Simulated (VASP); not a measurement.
# NaCl (Fm-3m) in VASP: elastic constants with PBE+D3(BJ)

Aim: the elastic constants of NaCl with PBE+D3(BJ).

Program: VASP 6.6.1. These are calculated values, not measurements. Logs are shortened: lines on timing, memory, paths and dates and some standing lists are left out, and cuts for length are marked.

### 1 The cell of the first run

The structure is cubic, space group Fm-3m (No. 225). Conventional cell: a = 5.282 Å, b = 5.282 Å, c = 5.282 Å, α = 90.00°, β = 90.00°, γ = 90.00°. Na (site symmetry m-3m) has 6 Cl at 2.64 Å within 3.5 Å. Cl (site symmetry m-3m) has 6 Na at 2.64 Å within 3.5 Å.

### 2 Elastic constants, PBE+D3(BJ)

INCAR

```
SYSTEM = NaCl
  ALGO = Normal
  EDIFF = 1E-8
  ENCUT = 600
  GGA = PE
  IBRION = 6
  ISIF = 3
  ISMEAR = 0
  IVDW = 12
  LASPH = .True.
  LCHARG = .False.
  LREAL = .False.
  LWAVE = .False.
  NBANDS = 14
  NELM = 80
  NFREE = 2
  NSW = 1
  POTIM = 0.015
  PREC = Accurate
  SIGMA = 0.01
```

KPOINTS

```
k-points
0
Gamma
  8 8 8
  0 0 0
```

POSCAR

```
NaCl
1.0
    0.0000000000      2.6408139948      2.6408139948
    2.6408139948      0.0000000000      2.6408139948
    2.6408139948      2.6408139948      0.0000000000
Na Cl
1 1
Direct
    0.0000000000      0.0000000000      0.0000000000
    0.5000000000      0.5000000000      0.5000000000
```

Potentials or basis: VASP PAW PBE potentials, release 64 (Na_pv, Cl).

The run is started by

```
$ cat potpaw_PBE.64/Na_pv/POTCAR potpaw_PBE.64/Cl/POTCAR > POTCAR
$ mpirun -np 1 vasp_std > vasp.out
```

OUTCAR:

```text
SYSTEM = NaCl
   EDIFF = 1E-8
   ENCUT = 600
   GGA = PE
   IBRION = 6
   ISIF = 3
   ISMEAR = 0
   IVDW = 12
   LASPH = .True.
   LREAL = .False.
   NELM = 80
   NFREE = 2
   NSW = 1
   POTIM = 0.015
   PREC = Accurate
 IVDW          = 12

 ion  position               nearest neighbor table
   1  0.000  0.000  0.000-   2 2.64   2 2.64   2 2.64   2 2.64   2 2.64   2 2.64
   2  0.500  0.500  0.500-   1 2.64   1 2.64   1 2.64   1 2.64   1 2.64   1 2.64

  LATTYP: Found a face centered cubic cell.
 ALAT       =     5.2816279896

  Lattice vectors:

 A1 = (   0.0000000000,   2.6408139948,   2.6408139948)
 A2 = (   2.6408139948,   0.0000000000,   2.6408139948)
 A3 = (   2.6408139948,   2.6408139948,   0.0000000000)

Analysis of symmetry for initial positions (statically):
=====================================================================
 Subroutine PRICEL returns:
 Original cell was already a primitive cell.

 Routine SETGRP: Setting up the symmetry group for a
 face centered cubic supercell.

 Subroutine GETGRP returns: Found 48 space group operations
 (whereof 48 operations were pure point group operations)
 out of a pool of 48 trial point group operations.

The static configuration has the point symmetry O_h .

Analysis of symmetry for dynamics (positions and initial velocities):
=====================================================================
 Subroutine PRICEL returns:
 Original cell was already a primitive cell.

 Routine SETGRP: Setting up the symmetry group for a
 face centered cubic supercell.

 Subroutine GETGRP returns: Found 48 space group operations
 (whereof 48 operations were pure point group operations)
 out of a pool of 48 trial point group operations.

The dynamic configuration has the point symmetry O_h .

 Subroutine INISYM returns: Found 48 space group operations
 (whereof 48 operations are pure point group operations),
 and found     1 'primitive' translations

----------------------------------------------------------------------------------------

                                     Primitive cell

  volume of cell :      36.8335

  direct lattice vectors                    reciprocal lattice vectors
     0.000000000  2.640813995  2.640813995    -0.189335561  0.189335561  0.189335561
     2.640813995  0.000000000  2.640813995     0.189335561 -0.189335561  0.189335561
     2.640813995  2.640813995  0.000000000     0.189335561  0.189335561 -0.189335561

  length of vectors
     3.734674967  3.734674967  3.734674967     0.327938812  0.327938812  0.327938812

  position of ions in fractional coordinates (direct lattice)
     0.000000000  0.000000000  0.000000000
     0.500000000  0.500000000  0.500000000

  ion indices of the primitive-cell ions
   primitive index   ion index
                 1           1
                 2           2

----------------------------------------------------------------------------------------

 KPOINTS: k-points

Automatic generation of k-mesh.
 Grid dimensions read from file:
 generate k-points for:    8    8    8

 Generating k-lattice:

  Cartesian coordinates                     Fractional coordinates (reciprocal lattice)
    -0.023666945  0.023666945  0.023666945     0.125000000  0.000000000  0.000000000
     0.023666945 -0.023666945  0.023666945     0.000000000  0.125000000  0.000000000
     0.023666945  0.023666945 -0.023666945     0.000000000  0.000000000  0.125000000

  Length of vectors
     0.040992351  0.040992351  0.040992351

  Shift w.r.t. Gamma in fractional coordinates (k-lattice)
     0.000000000  0.000000000  0.000000000

 Subroutine IBZKPT returns following result:
[... 83 lines left out ...]
  energy-cutoff  :      600.00
  volume of cell :       36.83
 maximum number of plane-waves:      1249
 NGX is ok and might be reduce to    30
   NGX = 15   NGY = 15   NGZ = 15

--------------------------------------- Ionic step        1  -------------------------------------------

 number of electron      14.0000005 magnetization

 Free energy of the ion-electron system (eV)
  ---------------------------------------------------
  ext. energy  EPLUGINS =         0.00000000
  ---------------------------------------------------
  free energy    TOTEN  =        -6.56226357 eV

  energy without entropy =       -6.56226357  energy(sigma->0) =       -6.56226357

------------------------ aborting loop because EDIFF is reached ----------------------------------------

 Edisp (eV)   -0.52684

 E8    (eV) :    -0.2199
[... 105 lines left out ...]
  FREE ENERGIE OF THE ION-ELECTRON SYSTEM (eV)
  ---------------------------------------------------
  free  energy   TOTEN  =        -7.0624175483 eV

  energy  without entropy=       -7.0624175483  energy(sigma->0) =       -7.06241755

[... ionic steps 4 to 14 ...]

--------------------------------------- Ionic step       15  -------------------------------------------

 number of electron      14.0000003 magnetization

------------------------ aborting loop because EDIFF is reached ----------------------------------------
[... 75 lines left out ...]
--------------------------------------- Ionic step       17  -------------------------------------------

 number of electron      14.0000006 magnetization

 Free energy of the ion-electron system (eV)
  ---------------------------------------------------
  ext. energy  EPLUGINS =         0.00000000
  ---------------------------------------------------
  free energy    TOTEN  =        -6.56189814 eV

  energy without entropy =       -6.56189814  energy(sigma->0) =       -6.56189814

 E-fermi :   0.6634     XC(G=0):  -9.0423

 val. band max:        0.5785827231   @ k =   0.0000   0.0000   0.0000
 cond. band min:       6.5644828693   @ k =   0.0000   0.0000   0.0000
 fundamental gap:      5.9859001463
 Fermi energy:         0.6634062620

 k-point     1 :       0.0000    0.0000    0.0000
  band No.  band energies     occupation
      1     -19.9457      2.00000
      2     -19.9457      2.00000
      3     -19.9457      2.00000
      4     -12.6195      2.00000
      5       0.5786      2.00000
      6       0.5786      2.00000
      7       0.5786      2.00000
      8       6.5645      0.00000
      9      11.8323      0.00000
     10      11.8323      0.00000
     11      11.8323      0.00000
     12      14.2744      0.00000
     13      14.2750      0.00000
     14      16.2103      0.00000
[... 377 lines left out ...]
      1     -20.0038      2.00000
      2     -19.9641      2.00000
      3     -19.9552      2.00000
      4     -11.9745      2.00000
      5      -1.6646      2.00000
      6      -0.4924      2.00000
      7      -0.0143      2.00000
      8       9.3867      0.00000
      9      10.7819      0.00000
     10      11.8137      0.00000
     11      13.0153      0.00000
     12      15.9431      0.00000
     13      17.5736      0.00000
     14      18.4524      0.00000

 [... further k-points ...]

------------------------ aborting loop because EDIFF is reached ----------------------------------------

 Edisp (eV)   -0.52684

 E8    (eV) :    -0.2199
[... 25 lines left out ...]
  FREE ENERGIE OF THE ION-ELECTRON SYSTEM (eV)
  ---------------------------------------------------
  free  energy   TOTEN  =        -7.0887419348 eV

  energy  without entropy=       -7.0887419348  energy(sigma->0) =       -7.08874193

 INTERNAL STRAIN TENSORS FROM STRAINED CELLS
 ============================================

 INTERNAL STRAIN TENSOR FOR ION    1 for displacements in x,y,z  (eV/Angst):
          X           Y           Z          XY          YZ          ZX
  --------------------------------------------------------------------------------
  x    -0.00000     0.00000     0.00000     0.00000     0.00000     0.00000
  y    -0.00000    -0.00000     0.00000     0.00000     0.00000     0.00000
  z     0.00000    -0.00000     0.00000     0.00000     0.00000    -0.00000

 INTERNAL STRAIN TENSORS FROM DISPLACED ATOMS
 ============================================

 INTERNAL STRAIN TENSOR FOR ION    1 for displacements in x,y,z  (eV/Angst):
          X           Y           Z          XY          YZ          ZX
  --------------------------------------------------------------------------------
  x     0.00000     0.00000     0.00000     0.00000     0.00000     0.00000
  y     0.00000     0.00000     0.00000     0.00000     0.00000     0.00000
  z     0.00000     0.00000     0.00000     0.00000     0.00000     0.00000

 INTERNAL STRAIN TENSOR FOR ION    2 for displacements in x,y,z  (eV/Angst):
          X           Y           Z          XY          YZ          ZX
  --------------------------------------------------------------------------------
  x     0.00000     0.00000     0.00000     0.00000     0.00000     0.00000
  y     0.00000     0.00000     0.00000     0.00000     0.00000     0.00000
  z     0.00000     0.00000     0.00000     0.00000     0.00000     0.00000

 Eigenvectors and eigenvalues of the dynamical matrix
 ----------------------------------------------------

   1 f  =    7.548506 THz    47.428659 2PiTHz  251.791041 cm-1    31.218096 meV
             X         Y         Z           dx          dy          dz
      0.000000  0.000000  0.000000     0.779720   -0.000000   -0.000000
      2.640814  2.640814  2.640814    -0.626129    0.000000   -0.000000
[... 21 lines left out ...]
   6 f/i=    0.010337 THz     0.064948 2PiTHz    0.344797 cm-1     0.042749 meV
             X         Y         Z           dx          dy          dz
      0.000000  0.000000  0.000000    -0.004063   -0.614915    0.117901
      2.640814  2.640814  2.640814    -0.005060   -0.765755    0.146823

--------------------------------------------------------------------------------------------------------

 ELASTIC MODULI CONTR FROM IONIC RELAXATION (kBar)
 Direction    XX          YY          ZZ          XY          YZ          ZX
 --------------------------------------------------------------------------------
 XX           0.0000      0.0000      0.0000      0.0000      0.0000      0.0000
 YY           0.0000      0.0000      0.0000      0.0000      0.0000      0.0000
 ZZ           0.0000      0.0000      0.0000      0.0000      0.0000      0.0000
 XY           0.0000      0.0000      0.0000      0.0000      0.0000      0.0000
 YZ           0.0000      0.0000      0.0000      0.0000      0.0000      0.0000
 ZX           0.0000      0.0000      0.0000      0.0000      0.0000      0.0000
 --------------------------------------------------------------------------------

 TOTAL ELASTIC MODULI (kBar)
 Direction    XX          YY          ZZ          XY          YZ          ZX
 --------------------------------------------------------------------------------
 XX        1234.6756    132.0964    132.0964     -0.0000     -0.0000      0.0000
 YY         132.0964   1234.6756    132.0964      0.0000      0.0000     -0.0000
 ZZ         132.0964    132.0964   1234.6756     -0.0000     -0.0000     -0.0000
 XY          -0.0000      0.0000     -0.0000    128.9454      0.0000     -0.0000
 YZ          -0.0000      0.0000     -0.0000      0.0000    128.9454     -0.0000
 ZX           0.0000     -0.0000     -0.0000     -0.0000     -0.0000    128.9454
 --------------------------------------------------------------------------------
```

Wall time 18 min (1 thread of Intel Xeon 8259CL, shared host); peak memory 0.29 GiB.

What came out:

| Item | Value |
| --- | --- |
| Elastic constants C11, C12, C44 | 130, 20, 13 GPa |
| Voigt bulk modulus | 57 GPa |
| Highest phonon frequency at Γ, LO-TO splitting left out | 252 cm⁻¹ |
| Dispersion energy per atom | -0.263 eV |

Phonon frequencies in cm⁻¹ (negative: imaginary):
```tsv
q point	frequencies
(0.000, 0.000, 0.000)	0 0 0 252 252 252
```

Elastic tensor in Voigt notation (GPa, in the Cartesian axes of the cell as first typed):
```
130  20  20   0   0   0
 20 130  20   0   0   0
 20  20 130   0   0   0
  0   0   0  13   0   0
  0   0   0   0  13   0
  0   0   0   0   0  13
```

Clamped-ion elastic tensor (GPa):
```
130  20  20   0   0   0
 20 130  20   0   0   0
 20  20 130   0   0   0
  0   0   0  13   0   0
  0   0   0   0  13   0
  0   0   0   0   0  13
```

Note on the elastic constants: the cell is under a pressure of 6.7 GPa, the mean of the first three numbers on the first "in kB" line of OUTCAR. By convention, VASP's IBRION = 6 tables give the curvature of the energy in logarithmic strain, while the moduli and stability follow from the slopes of stress against strain. In a stressed cell the two differ by the pressure in the nine constants of the upper-left block (C11, C12, …, C33). So 6.7 GPa was added to those nine, and the others, such as C44, are unchanged. That makes C11 130 GPa in place of 123, and the Voigt bulk modulus 57 GPa in place of 50. The table in the OUTCAR excerpt is as VASP printed it.

Caveat: the cell is under stress, which shifts elastic constants.
